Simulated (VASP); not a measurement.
# K8Ta8O23 (a cell with a defect) in VASP: single point with r2SCANh

Aim: the single point of K8Ta8O23 (a cell with a defect) with r2SCANh.

Program: VASP 6.6.1. These are calculated values, not measurements. Logs are shortened: lines on timing, memory, paths and dates and some standing lists are left out, and cuts for length are marked.

## 1. The cell of the first run

The cell holds a defect, 39 atoms: a = 8.046 Å, b = 8.046 Å, c = 8.046 Å, α = 90.00°, β = 90.00°, γ = 90.00°.

## 2. Single point, r2SCANh

POSCAR

```
K8Ta8O23
1.0
    8.0464028700      0.0000000000      0.0000000000
    0.0000000000      8.0464028700      0.0000000000
    0.0000000000      0.0000000000      8.0464028700
K Ta O
8 8 23
Direct
    0.2444287900      0.2590860500      0.2525274800
    0.2481488900      0.2574490800      0.7565628600
    0.2495892900      0.7543875400      0.2540463600
    0.2533481700      0.7529737600      0.7598822900
    0.7473088000      0.2521329600      0.2627480000
    0.7451356100      0.2518027100      0.7518875200
    0.7538460700      0.7613556900      0.2615616400
    0.7523786500      0.7609024200      0.7534527100
   -0.0102603200      0.0162819700      0.0134610600
    0.0018731400      0.0138509100      0.5163568100
    0.0081986600      0.5159756100      0.0164077500
    0.0121177100      0.5145218900      0.5160437000
    0.4888179900      0.0153221400      0.0180969000
    0.4792206200      0.0133762200      0.5132597900
    0.5113616900      0.5159468300      0.0174141500
    0.5081852900      0.5172908300      0.5166831800
   -0.0019160100      0.2455730400     -0.0199098400
    0.0257405200     -0.0046437000      0.2437931800
    0.2589835600     -0.0224062100      0.0017067200
    0.0089189000      0.2472553300      0.4801226000
    0.0359827800     -0.0050227900      0.7481960700
    0.4770684800      0.2436351600      0.4845925500
   -0.0028376200      0.7446104600     -0.0202301700
   -0.0234903000      0.4980387300      0.2459960000
    0.2420513200      0.4837202400     -0.0036920200
    0.0034406400      0.7481828200      0.4801863800
   -0.0245928000      0.4969194100      0.7440871600
    0.2430080800      0.4877822400      0.4960767300
    0.4980915600      0.2434358700     -0.0171961600
    0.5193483400     -0.0078466400      0.2513911800
    0.7559523200     -0.0177080600     -0.0032963200
    0.5091899700     -0.0078489400      0.7426185200
    0.7676685600      0.0067798300      0.5137049100
    0.5045133400      0.7446172100     -0.0173849500
    0.4810174300      0.4935817400      0.2466560400
    0.7427555100      0.4785924400     -0.0033731700
    0.4839179600      0.7492292300      0.4832565800
    0.4819589600      0.4936799100      0.7458964100
    0.7385759200      0.4830592100      0.4933442100
```

INCAR.step1

```
SYSTEM = K8Ta8O23
PREC = Accurate
ENCUT = 580
EDIFF = 1E-5
ISMEAR = -1
SIGMA = 0.01
LREAL = Auto
LASPH = .TRUE.
NELM = 120
ALGO = Normal
ISIF = 2
LWAVE = .TRUE.
GGA = PE
NBANDS = 174
GGA_COMPAT = .FALSE.
```

INCAR.step2

```
SYSTEM = K8Ta8O23
PREC = Accurate
ENCUT = 580
EDIFF = 1E-6
ISMEAR = -1
SIGMA = 0.01
LREAL = Auto
LASPH = .TRUE.
NELM = 120
ALGO = Normal
ISIF = 2
LWAVE = .FALSE.
LCHARG = .TRUE.
METAGGA = R2SCAN
LHFCALC = .TRUE.
AEXX = 0.1
LMIXTAU = .TRUE.
PRECFOCK = Fast
LELF = .TRUE.
LVHAR = .TRUE.
ISTART = 1
NBANDS = 174
GGA_COMPAT = .FALSE.
```

KPOINTS

```
Automatic mesh
0
G
  1 1 1
  0 0 0
```

Potentials or basis: VASP PAW PBE potentials, release 64 (K_sv, Ta_pv, O).

Started as:

```console
> cat potpaw_PBE.64/K_sv/POTCAR potpaw_PBE.64/Ta_pv/POTCAR potpaw_PBE.64/O/POTCAR > POTCAR
> cp INCAR.step1 INCAR
> mpirun -np 1 vasp_gam > vasp.out
> cp INCAR.step2 INCAR
> mpirun -np 1 vasp_gam > vasp.out
```

OUTCAR:

```text
SYSTEM = K8Ta8O23
   PREC = Accurate
   ENCUT = 580
   EDIFF = 1E-6
   ISMEAR = -1
   LREAL = Auto
   LASPH = .TRUE.
   NELM = 120
   ISIF = 2
   METAGGA = R2SCAN
   LHFCALC = .TRUE.
   AEXX = 0.1
   PRECFOCK = Fast
   ISTART = 1

 ion  position               nearest neighbor table
   1  0.244  0.259  0.253-  20 2.64  22 2.65  35 2.68  28 2.69  25 2.74  18 2.76  24 2.89  13 3.36
                            11 3.39   9 3.42  14 3.45  10 3.49  12 3.49  15 3.53  16 3.65
   2  0.248  0.257  0.757-  25 2.65  38 2.68  17 2.70  29 2.72  21 2.72  28 2.80  22 2.86  14 3.34
                            10 3.39  12 3.41  13 3.46   9 3.52  11 3.53  16 3.53  15 3.64
   3  0.250  0.754  0.254-  37 2.64  18 2.65  26 2.69  19 2.71  35 2.81  11 3.33  13 3.42  15 3.43
                            12 3.44  14 3.48  16 3.53   9 3.54  10 3.58
   4  0.253  0.753  0.760-  21 2.62  19 2.66  34 2.70  23 2.72  38 2.78  32 2.82  25 2.88  12 3.36
                            16 3.41  14 3.41  11 3.43  15 3.50  10 3.51  13 3.52   9 3.63
   5  0.747  0.252  0.263-  39 2.63  24 2.71  20 2.74  30 2.78  36 2.81  22 2.81  33 2.83   9 3.38
                            13 3.44  15 3.47  10 3.47  14 3.52  16 3.53  11 3.58  12 3.63
   6  0.745  0.252  0.752-  36 2.68  27 2.71  29 2.72  17 2.74  33 2.76  39 2.79  32 2.82  38 2.88
                            10 3.39  16 3.43   9 3.45  14 3.46  13 3.53  15 3.55  12 3.56  11 3.68
   7  0.754  0.761  0.262-  30 2.65  26 2.67  31 2.78  24 2.78  37 2.81  33 2.83  15 3.40   9 3.43
                            16 3.46  11 3.46  10 3.51  12 3.53  13 3.54  14 3.62
   8  0.752  0.761  0.753-  31 2.65  23 2.69  32 2.70  34 2.72  33 2.77  27 2.78  16 3.37  10 3.44
                            12 3.46  15 3.49   9 3.50  11 3.55  14 3.56  13 3.64
   9  0.990  0.016  0.013-  17 1.87  18 1.88  31 1.91  21 2.17  19 2.19  23 2.20   5 3.38   1 3.42
                             7 3.43   6 3.45   8 3.50   2 3.52   3 3.54   4 3.63
  10  0.002  0.014  0.516-  33 1.89  21 1.89  20 1.90  26 2.16  18 2.21   2 3.39   6 3.39   8 3.44
                             5 3.47   1 3.49   7 3.51   4 3.51   3 3.58
  11  0.008  0.516  0.016-  23 1.87  24 1.87  25 1.91  36 2.16  17 2.20  27 2.21   3 3.33   1 3.39
                             4 3.43   7 3.46   2 3.53   8 3.55   5 3.58   6 3.68
  12  0.012  0.515  0.516-  27 1.86  28 1.88  26 1.90  20 2.17  24 2.20  39 2.22   4 3.36   2 3.41
                             3 3.44   8 3.46   1 3.49   7 3.53   6 3.56   5 3.63
  13  0.489  0.015  0.018-  29 1.86  19 1.88  30 1.90  31 2.17  34 2.20  32 2.23   1 3.36   3 3.42
                             5 3.44   2 3.46   4 3.52   6 3.53   7 3.54   8 3.64
  14  0.479  0.013  0.513-  22 1.87  32 1.87  30 2.14  37 2.14  33 2.32   2 3.34   4 3.41   1 3.45
                             6 3.46   3 3.48   5 3.52   8 3.56   7 3.62
  15  0.511  0.516  0.017-  34 1.86  35 1.87  36 1.89  25 2.19  38 2.20  29 2.21   7 3.40   3 3.43
[... 4 lines left out ...]
  18  0.026  0.995  0.244-   9 1.88  10 2.21   3 2.65   1 2.76
  19  0.259  0.978  0.002-  13 1.88   9 2.19   4 2.66   3 2.71
  20  0.009  0.247  0.480-  10 1.90  12 2.17   1 2.64   5 2.74
  21  0.036  0.995  0.748-  10 1.89   9 2.17   4 2.62   2 2.72
  22  0.477  0.244  0.485-  14 1.87  16 2.23   1 2.65   5 2.81   2 2.86
  23  0.997  0.745  0.980-  11 1.87   9 2.20   8 2.69   4 2.72
  24  0.977  0.498  0.246-  11 1.87  12 2.20   5 2.71   7 2.78   1 2.89
  25  0.242  0.484  0.996-  11 1.91  15 2.19   2 2.65   1 2.74   4 2.88
  26  0.003  0.748  0.480-  12 1.90  10 2.16   7 2.67   3 2.69
  27  0.975  0.497  0.744-  12 1.86  11 2.21   6 2.71   8 2.78
  28  0.243  0.488  0.496-  12 1.88  16 2.15   1 2.69   2 2.80
  29  0.498  0.243  0.983-  13 1.86  15 2.21   2 2.72   6 2.72
  30  0.519  0.992  0.251-  13 1.90  14 2.14   7 2.65   5 2.78
  31  0.756  0.982  0.997-   9 1.91  13 2.17   8 2.65   7 2.78
  32  0.509  0.992  0.743-  14 1.87  13 2.23   8 2.70   4 2.82   6 2.82
  33  0.768  0.007  0.514-  10 1.89  14 2.32   6 2.76   8 2.77   5 2.83   7 2.83
  34  0.505  0.745  0.983-  15 1.86  13 2.20   4 2.70   8 2.72
  35  0.481  0.494  0.247-  15 1.87  16 2.19   1 2.68   3 2.81
  36  0.743  0.479  0.997-  15 1.89  11 2.16   6 2.68   5 2.81
  37  0.484  0.749  0.483-  16 1.90  14 2.14   3 2.64   7 2.81
  38  0.482  0.494  0.746-  16 1.87  15 2.20   2 2.68   4 2.78   6 2.88
  39  0.739  0.483  0.493-  16 1.88  12 2.22   5 2.63   6 2.79

  LATTYP: Found a simple cubic cell.
 ALAT       =     8.0464028700

  Lattice vectors:

 A1 = (   8.0464028700,   0.0000000000,   0.0000000000)
 A2 = (   0.0000000000,   8.0464028700,   0.0000000000)
 A3 = (   0.0000000000,   0.0000000000,   8.0464028700)

Analysis of symmetry for initial positions (statically):
=====================================================================
 Subroutine PRICEL returns:
 Original cell was already a primitive cell.

 Routine SETGRP: Setting up the symmetry group for a
 simple cubic supercell.

 Subroutine GETGRP returns: Found  1 space group operations
 (whereof  1 operations were pure point group operations)
 out of a pool of 48 trial point group operations.

The static configuration has the point symmetry C_1 .

Analysis of symmetry for dynamics (positions and initial velocities):
[... 137 lines left out ...]

 Found      1 irreducible k-points:

 Following reciprocal coordinates:
            Coordinates               Weight
  0.000000  0.000000  0.000000      1.000000
   k-points           NKPTS =      1   k-points in BZ     NKDIM =      1   number of bands    NBANDS=    174
   number of dos      NEDOS =    301   number of ions     NIONS =     39
   total plane-waves  NPLWV = 262144
   dimension x,y,z NGX =    64 NGY =   64 NGZ =   64
   dimension x,y,z NGXF=   128 NGYF=  128 NGZF=  128
   ions per type =               8   8  23
   NGX,Y,Z   is equivalent  to a cutoff of  13.22, 13.22, 13.22 a.u.
   NGXF,Y,Z  is equivalent  to a cutoff of  26.45, 26.45, 26.45 a.u.
 SYSTEM =  K8Ta8O23
   PREC   = accura    normal or accurate (medium, high low for compatibility)
   ISTART =      1    job   : 0-new  1-cont  2-samecut
   ICHARG =      0    charge: 1-file 2-atom 10-const
   ISPIN  =      1    spin polarized calculation?
   LNONCOLLINEAR =      F non collinear calculations
   LSORBIT =      F    spin-orbit coupling
   LASPH  =      T    aspherical Exc in radial PAW
   ENCUT  =  580.0 eV  42.63 Ry    6.53 a.u.  15.80 15.80 15.80*2*pi/ulx,y,z
   NELM   =    120;   NELMIN=  2; NELMDL=  0     # of ELM steps
   EDIFF  = 0.1E-05   stopping-criterion for ELM
   LREAL  =      T    real-space projection
   EDIFFG = 0.1E-04   stopping-criterion for IOM
   NSW    =      0    number of steps for IOM
   IBRION =     -1    ionic relax: 0-MD 1-quasi-New 2-CG
   NFREE  =      0    steps in history (QN), initial steepest desc. (CG)
   ISIF   =      2    stress and relaxation
   ISYM   =      3    0-nonsym 1-usesym 2-fastsym
   POTIM  = 0.5000    time-step for ionic-motion
   TEBEG  =    0.0;   TEEND  =   0.0 temperature during run
   PSTRESS=    0.0 pullay stress
   NELECT =     298.0000    total number of electrons
   NUPDOWN=      -1.0000    fix difference up-down
   EMIN   =  10.00;   EMAX   =-10.00  energy-range for DOS
   EFERMI =   0.00;   METHOD = LEGACY
   ISMEAR =    -1;   SIGMA  =   0.01  broadening in eV -4-tet -1-fermi 0-gaus
   EFERMI_NEDOS =   21; number of points for ismear=-14 and -15
   IALGO  =     38    algorithm
   IMIX   =      1    mixing-type and parameters
     AMIX     =   0.40;   BMIX     =  1.00
     AMIX_MAG =   1.60;   BMIX_MAG =  1.00
  volume/ion in A,a.u.               =      13.36        90.14
  Fermi-wavevector in a.u.,A,eV,Ry     =   1.358976  2.568092 25.127457  1.846816
  Thomas-Fermi vector in A             =   2.485763
   LORBIT       =      0    0 simple, 1 ext, 2 COOP (PROOUT), +10 PAW based schemes
   METAGGA = R2SCAN    functional components
   LHFCALC =     T    Hartree Fock is set to
   PRECFOCK=fast      Normal, Fast or Accurate (Low or Medium for compatibility)
   ENCUT4O =  -1.0   cutoff for four orbital integrals eV
   NKREDX  =     1    reduce k-point grid by
   NKREDY  =     1    reduce k-point grid by
   NKREDZ  =     1    reduce k-point grid by
   AEXX    =    0.1000 exact exchange contribution
   HFSCREEN=    0.0000 screening length (either q_TF or 0.3 A-1)
   HFSCREENC=   0.0000 screening length for correlation (either q_TF or 0.3 A-1)
   ENCUTFOCK=  -1.0 apply spherical cutoff to Coloumb kernel
   IVDW    =     0    specifies the selected vdW correction
   LEPSILON=     F    determine dielectric tensor
   LRPA    =     F    only Hartree local field effects (RPA)
 non-spin polarized calculation
  energy-cutoff  :      580.00
  volume of cell :      520.96
 maximum number of plane-waves:      8260
 NGX is ok and might be reduce to    64
  NGX = 32; NGY = 32; NGZ = 32

 number of electron     297.9999998 magnetization

 Free energy of the ion-electron system (eV)
  ---------------------------------------------------
  ext. energy  EPLUGINS =         0.00000000
  ---------------------------------------------------
  free energy    TOTEN  =      -682.27333128 eV

  energy without entropy =     -682.27333128  energy(sigma->0) =     -682.27333128

 E-fermi :   3.3788     XC(G=0): -10.3147

 val. band max:        3.1333341023   @ k =   0.0000   0.0000   0.0000
 cond. band min:       5.0736325957   @ k =   0.0000   0.0000   0.0000
 fundamental gap:      1.9402984934
 Fermi energy:         3.3788015859

 k-point     1 :       0.0000    0.0000    0.0000
  band No.  band energies     occupation
      1     -35.4501      2.00000
      2     -35.4286      2.00000
      3     -35.4119      2.00000
      4     -35.4090      2.00000
      5     -35.3913      2.00000
      6     -35.3871      2.00000
[... 153 lines left out ...]
    160       6.8363      0.00000
    161       6.9122      0.00000
 [bands above 161 left out]

------------------------ aborting loop because EDIFF is reached ----------------------------------------

  FORCE on cell =-STRESS in cart. coord.  units (eV):
  Direction    XX          YY          ZZ          XY          YZ          ZX
  --------------------------------------------------------------------------------------
  -------------------------------------------------------------------------------------
  Total       -9.8666804     -5.2596662     -7.1353305      0.3368258      3.4330725      0.4244524
  in kB      -30.3442440    -16.1757136    -21.9441799      1.0358829     10.5581599      1.3053720
  external PRESSURE =     -22.8213792 kB  Pullay stress =       0.0000000 kB

 VOLUME and BASIS-vectors are now :
 -----------------------------------------------------------------------------
  energy-cutoff  :      580.00
  volume of cell :      520.96
      direct lattice vectors                 reciprocal lattice vectors
     8.046402870  0.000000000  0.000000000     0.124279136  0.000000000  0.000000000
     0.000000000  8.046402870  0.000000000     0.000000000  0.124279136  0.000000000
     0.000000000  0.000000000  8.046402870     0.000000000  0.000000000  0.124279136

 POSITION                                       TOTAL-FORCE (eV/Angst)
 -----------------------------------------------------------------------------------
      1.96677      2.08471      2.03194         0.014283      0.038910     -0.014569
      1.99671      2.07154      6.08761         0.009821      0.023623      0.021216
      2.00830      6.07011      2.04416         0.010899     -0.041700     -0.038989
      2.03854      6.05873      6.11432         0.012349     -0.025842      0.033659
      6.01315      2.02876      2.11418        -0.007287      0.005378      0.009263
      5.99566      2.02611      6.04999        -0.010679     -0.003265     -0.002245
[... 31 lines left out ...]
      3.87804      3.97235      6.00178         0.102757      0.085410     -0.200394
      5.94288      3.88689      3.96965        -0.175937      0.163992      0.065254
 -----------------------------------------------------------------------------------
    total drift:                               -0.002491      0.014469      0.006813

  FREE ENERGIE OF THE ION-ELECTRON SYSTEM (eV)
  ---------------------------------------------------
  free  energy   TOTEN  =      -682.2733312777 eV

  energy  without entropy=     -682.2733312777  energy(sigma->0) =     -682.27333128
```

Run time: 41 min. Hardware: 1 thread of Intel Xeon 8259CL, shared host; peak memory 0.86 GiB.

What came out:

```yaml
Free_energy: -682.2733 eV
Pressure: -2.3 GPa
Largest_force: 0.274 eV/Å
Band_gap_on_the_k_mesh: 1.94 eV
```

Forces in eV/Å, atoms in the order of the input:
```
K    0.014  0.039 -0.015
K    0.010  0.024  0.021
K    0.011 -0.042 -0.039
K    0.012 -0.026  0.034
K   -0.007  0.005  0.009
K   -0.011 -0.003 -0.002
K   -0.003 -0.007 -0.007
K   -0.011  0.002  0.006
Ta  -0.006  0.009 -0.033
Ta  -0.239  0.056 -0.005
Ta  -0.027  0.001 -0.010
Ta   0.045 -0.074  0.004
Ta  -0.029  0.001 -0.064
Ta   0.234  0.081  0.043
Ta   0.054 -0.013 -0.013
Ta  -0.021 -0.102  0.003
O   -0.011 -0.210  0.144
O   -0.128  0.056 -0.164
O    0.159  0.150  0.055
O   -0.019 -0.124  0.138
O   -0.156  0.048 -0.142
O    0.062 -0.083  0.105
O    0.036 -0.206  0.150
O    0.146  0.062 -0.198
O   -0.170  0.141  0.062
O    0.036 -0.136  0.141
O    0.154  0.060 -0.210
O   -0.205  0.144  0.066
O   -0.028 -0.205  0.153
O   -0.140  0.071 -0.224
O    0.194  0.137  0.062
O   -0.110  0.052 -0.072
O    0.179  0.032 -0.001
O    0.006 -0.213  0.152
O    0.104  0.085 -0.199
O   -0.151  0.147  0.057
O    0.090 -0.211  0.126
O    0.103  0.085 -0.200
O   -0.176  0.164  0.065
```

Stress tensor (GPa, compression positive):
```
-3.03  0.10  0.13
 0.10 -1.62  1.06
 0.13  1.06 -2.19
```

Levels at points of the mesh, in eV from the valence-band top:
| k point | band 147 | band 148 | band 149 | band 150 | band 151 | band 152 |
| --- | --- | --- | --- | --- | --- | --- |
| (0.00, 0.00, 0.00) | -2.77 | -2.74 | 0.00 | 1.94 | 2.13 | 2.20 |

Caveat: the k points lie up to 0.78 Å⁻¹ apart; the PAW data sets were made with another functional, which shifts forces and pressure a little; spin-orbit coupling is left out, which moves the levels of the heavy elements.
